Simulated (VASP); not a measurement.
# Hg (R-3m) in VASP: notebook

Hg is run at these levels: r2SCAN; tasks: single point, relaxation of shape and atoms at fixed volume.

All numbers are computed with VASP 6.6.1; they aren't measurements. Logs are shortened: lines on timing, memory, paths and dates and some standing lists are left out, and cuts for length are marked.

### Step 1. The cell of the first run

Symmetry: R-3m, No. 166, trigonal system. The conventional cell has a = 3.922 Å, b = 3.922 Å, c = 6.066 Å, α = 90.00°, β = 90.00°, γ = 120.00°. Hg (site symmetry -3m) has 12 Hg at 3.04 to 3.92 Å within 4.0 Å.

### Step 2. Single point, r2SCAN

Contents of POSCAR:

```
Hg
1.0
    1.9608464018      1.1320951979      2.0221143497
   -1.9608464018      1.1320951979      2.0221143497
    0.0000000000     -2.2641903958      2.0221143497
Hg
1
Direct
    0.0000000000      0.0000000000      0.0000000000
```

Contents of INCAR.step1:

```
SYSTEM = Hg
  PREC = Accurate
  ENCUT = 520
  ISMEAR = 0
  SIGMA = 0.1
  LREAL = .False.
  LASPH = .True.
  NELM = 80
  NBANDS = 12
  GGA = PE
  ALGO = Normal
  EDIFF = 1E-4
  LWAVE = .True.
  LCHARG = .False.
```

Contents of INCAR.step2:

```
SYSTEM = Hg
  PREC = Accurate
  ENCUT = 520
  EDIFF = 1E-6
  ISMEAR = 0
  SIGMA = 0.1
  LREAL = .False.
  LASPH = .True.
  NELM = 80
  ALGO = Normal
  ISIF = 2
  LWAVE = .False.
  LCHARG = .True.
  METAGGA = R2SCAN
  LMIXTAU = .True.
  LELF = .True.
  LVHAR = .True.
  NBANDS = 12
  ISTART = 1
```

Contents of KPOINTS:

```
regular mesh
0
Gamma
  12 12 12
  0 0 0
```

Potentials or basis: VASP PAW PBE potentials, release 64 (Hg).

Started as:

```sh
$ cat potpaw_PBE.64/Hg/POTCAR > POTCAR
$ cp INCAR.step1 INCAR
$ mpirun -np 1 vasp_std > vasp.out
$ cp INCAR.step2 INCAR
$ mpirun -np 1 vasp_std > vasp.out
```

OUTCAR:

```text
SYSTEM = Hg
   PREC = Accurate
   ENCUT = 520
   EDIFF = 1E-6
   ISMEAR = 0
   LREAL = .False.
   LASPH = .True.
   NELM = 80
   ISIF = 2
   METAGGA = R2SCAN
   ISTART = 1

 ion  position               nearest neighbor table
   1  0.000  0.000  0.000-

  LATTYP: Found a trigonal (rhomboedric) cell.
 ALAT       =     3.0357049580
 COS(alpha) =     0.1655544039

  Lattice vectors:

 A1 = (   1.9608464018,   1.1320951979,   2.0221143497)
 A2 = (  -1.9608464018,   1.1320951979,   2.0221143497)
 A3 = (   0.0000000000,  -2.2641903958,   2.0221143497)

Analysis of symmetry for initial positions (statically):
=====================================================================
 Subroutine PRICEL returns:
 Original cell was already a primitive cell.

 Routine SETGRP: Setting up the symmetry group for a
 trigonal (rhombohedral) supercell.

 Subroutine GETGRP returns: Found 12 space group operations
 (whereof 12 operations were pure point group operations)
 out of a pool of 12 trial point group operations.

The static configuration has the point symmetry D_3d.

Analysis of symmetry for dynamics (positions and initial velocities):
=====================================================================
 Subroutine PRICEL returns:
 Original cell was already a primitive cell.

 Routine SETGRP: Setting up the symmetry group for a
 trigonal (rhombohedral) supercell.

 Subroutine GETGRP returns: Found 12 space group operations
 (whereof 12 operations were pure point group operations)
 out of a pool of 12 trial point group operations.

The dynamic configuration has the point symmetry D_3d.

 Subroutine INISYM returns: Found 12 space group operations
 (whereof 12 operations are pure point group operations),
 and found     1 'primitive' translations

----------------------------------------------------------------------------------------

                                     Primitive cell

  volume of cell :      26.9329

  direct lattice vectors                    reciprocal lattice vectors
     1.960846402  1.132095198  2.022114350     0.254991926  0.147219657  0.164843958
    -1.960846402  1.132095198  2.022114350    -0.254991926  0.147219657  0.164843958
     0.000000000 -2.264190396  2.022114350     0.000000000 -0.294439314  0.164843958

  length of vectors
     3.035704958  3.035704958  3.035704958     0.337443388  0.337443388  0.337443388

  position of ions in fractional coordinates (direct lattice)
     0.000000000  0.000000000  0.000000000

  ion indices of the primitive-cell ions
   primitive index   ion index
                 1           1

----------------------------------------------------------------------------------------

 KPOINTS: regular mesh

Automatic generation of k-mesh.
 Grid dimensions read from file:
 generate k-points for:   12   12   12

 Generating k-lattice:

  Cartesian coordinates                     Fractional coordinates (reciprocal lattice)
     0.021249327  0.012268305  0.013736997     0.083333333  0.000000000  0.000000000
    -0.021249327  0.012268305  0.013736997     0.000000000  0.083333333  0.000000000
     0.000000000 -0.024536609  0.013736997     0.000000000  0.000000000  0.083333333

  Length of vectors
     0.028120282  0.028120282  0.028120282

  Shift w.r.t. Gamma in fractional coordinates (k-lattice)
     0.000000000  0.000000000  0.000000000

 Subroutine IBZKPT returns following result:
 ===========================================

 Found    189 irreducible k-points:

 Following reciprocal coordinates:
            Coordinates               Weight
  0.000000  0.000000  0.000000      1.000000
  0.083333  0.000000  0.000000      6.000000
  0.166667  0.000000  0.000000      6.000000
  0.250000  0.000000  0.000000      6.000000
  0.333333 -0.000000  0.000000      6.000000
  0.416667 -0.000000  0.000000      6.000000
[... 16 lines left out ...]
  0.500000  0.166667  0.000000     12.000000
 -0.416667  0.166667  0.000000     12.000000
 [... further k-points ...]
   k-points           NKPTS =    189   k-points in BZ     NKDIM =    189   number of bands    NBANDS=     12
   number of dos      NEDOS =    301   number of ions     NIONS =      1
   total plane-waves  NPLWV =  13824
   dimension x,y,z NGX =    24 NGY =   24 NGZ =   24
   dimension x,y,z NGXF=    48 NGYF=   48 NGZF=   48
   ions per type =               1
   NGX,Y,Z   is equivalent  to a cutoff of  13.14, 13.14, 13.14 a.u.
   NGXF,Y,Z  is equivalent  to a cutoff of  26.29, 26.29, 26.29 a.u.
 SYSTEM =  Hg
   PREC   = accura    normal or accurate (medium, high low for compatibility)
   ISTART =      1    job   : 0-new  1-cont  2-samecut
   ICHARG =      0    charge: 1-file 2-atom 10-const
   ISPIN  =      1    spin polarized calculation?
   LNONCOLLINEAR =      F non collinear calculations
   LSORBIT =      F    spin-orbit coupling
   LASPH  =      T    aspherical Exc in radial PAW
   ENCUT  =  520.0 eV  38.22 Ry    6.18 a.u.   5.64  5.64  5.64*2*pi/ulx,y,z
[... 64 lines left out ...]
      7      12.5749      0.00000
      8      12.5749      0.00000
      9      12.8034      0.00000
     10      16.4125      0.00000
     11      18.1658      0.00000
     12      18.1658      0.00000

 k-point     2 :       0.0833    0.0000    0.0000
  band No.  band energies     occupation
      1      -6.6558      2.00000
      2      -6.3890      2.00000
      3      -6.3126      2.00000
      4      -4.6156      2.00000
      5      -4.5911      2.00000
      6      -4.5444      2.00000
      7      11.1943      0.00000
      8      12.7298      0.00000
      9      12.8903      0.00000
     10      16.9687      0.00000
     11      18.1483      0.00000
     12      19.2591      0.00000

 k-point     3 :       0.1667    0.0000    0.0000
  band No.  band energies     occupation
      1      -6.4772      2.00000
      2      -6.3643      2.00000
      3      -5.8827      2.00000
      4      -4.7171      2.00000
      5      -4.6589      2.00000
      6      -4.5500      2.00000
      7       8.7581      0.00000
      8      13.1554      0.00000
      9      13.2554      0.00000
     10      17.4114      0.00000
     11      18.1163      0.00000
     12      21.8966      0.00000

 k-point     4 :       0.2500    0.0000    0.0000
  band No.  band energies     occupation
      1      -6.3699      2.00000
      2      -6.3342      2.00000
      3      -5.0295      2.00000
      4      -4.8466      2.00000
      5      -4.7414      2.00000
      6      -4.5415      2.00000
      7       6.2679      0.00000
      8      13.7311      0.00000
      9      13.7423      0.00000
     10      17.9261      0.00000
     11      18.1472      0.00000
     12      21.5854      0.00000

 k-point     5 :       0.3333   -0.0000    0.0000
  band No.  band energies     occupation
      1      -6.3098      2.00000
      2      -6.2989      2.00000
      3      -4.9643      2.00000
      4      -4.8215      2.00000
      5      -4.5441      2.00000
      6      -3.8015      2.00000
      7       3.8938      0.00000
      8      14.2029      0.00000
      9      14.2643      0.00000
     10      18.3859      0.00000
     11      18.6464      0.00000
     12      20.2927      0.00000
[... 228 lines left out ...]
      1      -6.2792      2.00000
      2      -5.7269      2.00000
      3      -5.3555      2.00000
      4      -4.8506      2.00000
      5      -4.6472      2.00000
      6      -3.6354      2.00000
      7       5.0453      0.00000
      8      12.1461      0.00000
      9      14.1046      0.00000
     10      14.9750      0.00000
     11      19.5291      0.00000
     12      21.7442      0.00000

 k-point    22 :       0.4167    0.1667    0.0000
  band No.  band energies     occupation
      1      -6.2571      2.00000
      2      -5.7391      2.00000
      3      -5.3709      2.00000
      4      -4.8936      2.00000
      5      -4.6417      2.00000
      6      -2.2375      2.00000
      7       2.7856      0.00000
      8      12.2834      0.00000
      9      14.4689      0.00000
     10      14.9285      0.00000
     11      20.0132      0.00000
     12      20.7824      0.00000

 k-point    23 :       0.5000    0.1667    0.0000
  band No.  band energies     occupation
      1      -6.2459      2.00000
      2      -5.7911      2.00000
      3      -5.3146      2.00000
      4      -4.9031      2.00000
      5      -4.6455      2.00000
      6      -0.9080      2.00000
      7       1.0701      2.00000
      8      11.3424      0.00000
      9      14.9648      0.00000
     10      16.2408      0.00000
     11      19.8747      0.00000
     12      20.2575      0.00000

 k-point    24 :      -0.4167    0.1667    0.0000
  band No.  band energies     occupation
      1      -6.2435      2.00000
      2      -5.8276      2.00000
      3      -5.2383      2.00000
      4      -4.8950      2.00000
      5      -4.6567      2.00000
      6      -1.6335      2.00000
      7       1.8888      0.66615
      8      10.3726      0.00000
      9      15.4126      0.00000
     10      17.9233      0.00000
     11      19.2665      0.00000
     12      19.8280      0.00000

 [... further k-points ...]

------------------------ aborting loop because EDIFF is reached ----------------------------------------

  FORCE on cell =-STRESS in cart. coord.  units (eV):
  Direction    XX          YY          ZZ          XY          YZ          ZX
  --------------------------------------------------------------------------------------
  -------------------------------------------------------------------------------------
  Total        0.0550153      0.0550153      0.0766991      0.0000000      0.0000000      0.0000000
  in kB        3.2727351      3.2727351      4.5626501      0.0000000      0.0000000      0.0000000
  external PRESSURE =       3.7027068 kB  Pullay stress =       0.0000000 kB

 VOLUME and BASIS-vectors are now :
 -----------------------------------------------------------------------------
  energy-cutoff  :      520.00
  volume of cell :       26.93
      direct lattice vectors                 reciprocal lattice vectors
     1.960846402  1.132095198  2.022114350     0.254991926  0.147219657  0.164843958
    -1.960846402  1.132095198  2.022114350    -0.254991926  0.147219657  0.164843958
     0.000000000 -2.264190396  2.022114350     0.000000000 -0.294439314  0.164843958

 POSITION                                       TOTAL-FORCE (eV/Angst)
 -----------------------------------------------------------------------------------
      0.00000      0.00000      0.00000         0.000000      0.000000     -0.000000
 -----------------------------------------------------------------------------------
    total drift:                                0.000000     -0.000000      0.000000

  FREE ENERGIE OF THE ION-ELECTRON SYSTEM (eV)
  ---------------------------------------------------
  free  energy   TOTEN  =       -49.3476096074 eV

  energy  without entropy=      -49.3461662191  energy(sigma->0) =      -49.34688791
```

Run time: 2.6 min. Hardware: 1 thread of Intel Xeon 8259CL, shared host; peak memory 0.19 GiB.

What came out:

```
Free energy            : -49.3476 eV
Pressure               : 0.4 GPa
Band gap on the k mesh : zero (bands 6 and 7 overlap by 4.12 eV)
```

Stress tensor (GPa, compression positive):
```
0.33 0.00 0.00
0.00 0.33 0.00
0.00 0.00 0.46
```

Levels at points of the mesh, in eV from the Fermi level:
```tsv
k point	band 3	band 4	band 5	band 6	band 7	band 8	band 9	band 10
(0.00, 0.00, 0.00)	-8.26	-6.44	-6.44	-6.39	10.72	10.72	10.95	14.55
(0.50, 0.00, 0.00)	-6.93	-6.72	-6.39	-2.93	-1.63	12.77	12.82	17.20
(0.50, 0.50, 0.00)	-6.76	-6.75	-5.77	0.38	0.63	2.98	8.21	13.53
(0.50, 0.50, 0.50)	-7.71	-5.77	-5.77	2.16	3.27	6.55	6.55	9.87
```

Caveat: the PAW data sets were made with another functional, which shifts forces and pressure a little; spin-orbit coupling is left out, which moves the levels of the heavy elements.

### Step 3. Single point, r2SCAN (27.74 Å³/atom)

This run uses another cell than the first one, of 27.74 Å³/atom.

Contents of POSCAR:

```
Hg
1.0
    1.9931972106      1.1507729461      2.0157169396
   -1.9931972106      1.1507729461      2.0157169396
    0.0000000000     -2.3015458922      2.0157169396
Hg
1
Direct
    0.0000000000      0.0000000000      0.0000000000
```

Contents of INCAR.step1:

```
PREC = Accurate ; ENCUT = 520
ISMEAR = 0 ; SIGMA = 0.1
LREAL = False ; LASPH = True
NELM = 100 ; NBANDS = 12
GGA = PE ; ALGO = Normal
EDIFF = 1E-4 ; LWAVE = True
LCHARG = False
```

Contents of INCAR.step2:

```
PREC = Accurate ; ENCUT = 520
EDIFF = 1E-7 ; ISMEAR = 0
SIGMA = 0.1 ; LREAL = False
LASPH = True ; NELM = 100
ALGO = Normal ; ISIF = 2
LWAVE = False ; LCHARG = False
METAGGA = R2SCAN ; LMIXTAU = True
NBANDS = 12 ; ISTART = 1
```

Contents of KPOINTS:

```
Automatic mesh
0
Gamma
  12 12 12
```

Potentials or basis: VASP PAW PBE potentials, release 64 (Hg).

Started as:

```sh
$ cat potpaw_PBE.64/Hg/POTCAR > POTCAR
$ cp INCAR.step1 INCAR
$ mpirun -np 1 vasp_std > vasp.out
$ cp INCAR.step2 INCAR
$ mpirun -np 1 vasp_std > vasp.out
```

Run time: 3.3 min. Hardware: 1 thread of Intel Xeon 8259CL, shared host; peak memory 0.19 GiB.

The run converged. Its results:

```yaml
Free_energy: -49.3478 eV
Pressure: -0.3 GPa
Band_gap_on_the_k_mesh: zero (bands 6 and 7 overlap by 3.91 eV)
```

Stress tensor (GPa, compression positive):
```
-0.34  0.00  0.00
 0.00 -0.34  0.00
 0.00  0.00 -0.21
```

Levels at points of the mesh, in eV from the Fermi level:
```
           k point  band 4  band 5  band 6  band 7  band 8  band 9
(0.00, 0.00, 0.00)   -6.41   -6.41   -6.36   10.46   10.46   10.72
(0.50, 0.00, 0.00)   -6.72   -6.36   -2.99   -1.53   12.68   12.70
(0.50, 0.50, 0.00)   -6.74   -5.78    0.26    0.74    2.84    7.98
(0.50, 0.50, 0.50)   -5.78   -5.78    2.38    3.23    6.27    6.27
```

Caveat: the PAW data sets were made with another functional, which shifts forces and pressure a little; spin-orbit coupling is left out, which moves the levels of the heavy elements.

### Step 4. Single point, r2SCAN (28.55 Å³/atom)

This run uses another cell than the first one, of 28.55 Å³/atom.

Contents of POSCAR:

```
Hg
1.0
    2.0236232886      1.1683394504      2.0125162232
   -2.0236232886      1.1683394504      2.0125162232
    0.0000000000     -2.3366789008      2.0125162232
Hg
1
Direct
    0.0000000000      0.0000000000      0.0000000000
```

Contents of INCAR.step1:

```
PREC = Accurate
ENCUT = 520
ISMEAR = 0
SIGMA = 0.1
LREAL = False
LASPH = True
NELM = 80
NBANDS = 12
GGA = PE
ALGO = Normal
EDIFF = 1E-4
LWAVE = True
LCHARG = False
```

Contents of INCAR.step2:

```
PREC = Accurate
ENCUT = 520
EDIFF = 1E-6
ISMEAR = 0
SIGMA = 0.1
LREAL = False
LASPH = True
NELM = 80
ALGO = Normal
ISIF = 2
LWAVE = False
LCHARG = False
METAGGA = R2SCAN
LMIXTAU = True
NBANDS = 12
ISTART = 1
```

KPOINTS is that of step 3.

Started as:

```sh
$ cat potpaw_PBE.64/Hg/POTCAR > POTCAR
$ cp INCAR.step1 INCAR
$ mpirun -np 1 vasp_std > vasp.out
$ cp INCAR.step2 INCAR
$ mpirun -np 1 vasp_std > vasp.out
```

Wall time 2.6 min (1 thread of Intel Xeon 8259CL, shared host); peak memory 0.19 GiB.

Results (log left out):

* Free energy: -49.3453 eV
* Pressure: -0.8 GPa
* Band gap on the k mesh: zero (bands 6 and 7 overlap by 3.99 eV)

Stress tensor (GPa, compression positive):
```
-0.84  0.00  0.00
 0.00 -0.84  0.00
 0.00  0.00 -0.75
```

Levels at points of the mesh, in eV from the Fermi level:
| k point | band 4 | band 5 | band 6 | band 7 | band 8 | band 9 |
| --- | --- | --- | --- | --- | --- | --- |
| (0.00, 0.00, 0.00) | -6.39 | -6.39 | -6.34 | 10.22 | 10.22 | 10.50 |
| (0.50, 0.00, 0.00) | -6.72 | -6.34 | -3.05 | -1.44 | 12.56 | 12.56 |
| (0.50, 0.50, 0.00) | -6.73 | -5.80 | 0.13 | 0.83 | 2.72 | 7.78 |
| (0.50, 0.50, 0.50) | -5.79 | -5.79 | 2.55 | 3.14 | 6.03 | 6.03 |

Caveat: the PAW data sets were made with another functional, which shifts forces and pressure a little; spin-orbit coupling is left out, which moves the levels of the heavy elements.

### Step 5. Relaxation of shape and atoms at fixed volume, r2SCAN (25.32 Å³/atom)

This run uses another cell than the first one, of 25.32 Å³/atom.

Contents of POSCAR:

```
Hg
1.0
    1.9096629768      1.1025444337      2.0040440306
   -1.9096629768      1.1025444337      2.0040440306
    0.0000000000     -2.2050888674      2.0040440306
Hg
1
Direct
    0.0000000000      0.0000000000      0.0000000000
```

Contents of INCAR.step1:

```
PREC = Accurate
ENCUT = 600
ISMEAR = 0
SIGMA = 0.1
LREAL = F
LASPH = T
NELM = 60
GGA = PE
ALGO = Normal
EDIFF = 1E-4
LWAVE = T
LCHARG = F
```

Contents of INCAR.step2:

```
PREC = Accurate
ENCUT = 600
EDIFF = 1E-6
ISMEAR = 0
SIGMA = 0.1
LREAL = F
LASPH = T
NELM = 60
ALGO = Normal
ISIF = 4
LWAVE = F
LCHARG = F
METAGGA = R2SCAN
LMIXTAU = T
IBRION = 2
NSW = 50
EDIFFG = -0.01
ISTART = 1
```

Contents of KPOINTS:

```
regular mesh
0
Gamma
  12 12 12
```

Started as:

```sh
$ cat potpaw_PBE.64/Hg/POTCAR > POTCAR
$ cp INCAR.step1 INCAR
$ mpirun -np 1 vasp_std > vasp.out
$ cp INCAR.step2 INCAR
$ mpirun -np 1 vasp_std > vasp.out
```

It took 13 min on 1 thread of Intel Xeon 8259CL, shared host; peak memory 0.2 GiB.

The run converged. Its results:

| Item | Value |
| --- | --- |
| Free energy | -49.3417 eV |
| Energy gained by relaxing | 8.7 meV/atom |
| Ionic steps | 7 |
| Pressure after relaxing | 1.4 GPa |
| Band gap on the k mesh | zero (bands 6 and 7 overlap by 2.92 eV) |

Step by step:
```tsv
step	energy change (eV)	largest force (eV/Å)	pressure (GPa)	volume (Å³)
1	0.0000	0.0000	2.61	25.32
2	-0.0002	0.0000	2.58	25.32
3	-0.0008	0.0000	2.49	25.32
4	-0.0018	0.0000	2.30	25.32
5	-0.0065	0.0000	1.73	25.32
6	-0.0072	0.0000	1.07	25.32
7	-0.0087	0.0000	1.40	25.32
```

Final structure:
```
CELL_PARAMETERS angstrom
1.82292 1.05246 2.19931
-1.82292 1.05246 2.19931
0.00000 -2.10492 2.19931
ATOMIC_POSITIONS crystal
Hg 0.00000 0.00000 0.00000
```

Levels at points of the mesh, in eV from the Fermi level:
```
           k point  band 3  band 4  band 5  band 6  band 7  band 8  band 9  band 10
(0.00, 0.00, 0.00)   -8.02   -6.53   -6.49   -6.49   12.01   12.01   12.12    16.38
(0.50, 0.00, 0.00)   -6.71   -6.56   -6.35   -2.58   -1.63   12.63   12.71    17.40
(0.50, 0.50, 0.00)   -6.56   -6.42   -5.76    0.29    0.50    4.30    9.57    11.14
(0.50, 0.50, 0.50)   -7.57   -5.82   -5.82    0.67    1.84    8.46    8.46    11.08
```

Caveat: the PAW data sets were made with another functional, which shifts forces and pressure a little; spin-orbit coupling is left out, which moves the levels of the heavy elements.

### Step 6. The runs side by side

```csv
task,cell,cutoff (eV),gap on the mesh (eV),pressure (GPa)
single point,"a = 3.036 Å, angles 80.5°, 1 atom",520,none,0.4
single point,"a = 3.059 Å, angles 81.3°, 1 atom",520,none,-0.3
single point,"a = 3.084 Å, angles 82.0°, 1 atom",520,none,-0.8
relaxation of shape and atoms at fixed volume,"relaxed from a = 2.980 Å, angles 79.7°, 1 atom",600,none,1.4
```

Alike in all rows: level r2SCAN; potentials or basis VASP PAW PBE potentials, release 64 (Hg); no spin polarisation; k mesh 12 × 12 × 12; smearing gaussian 0.1 eV.

Caveats: the PAW data sets were made with another functional, which shifts forces and pressure a little; spin-orbit coupling is left out, which moves the levels of the heavy elements.

Total energies depend on the potentials used, so only differences within one code and one set of settings carry meaning.
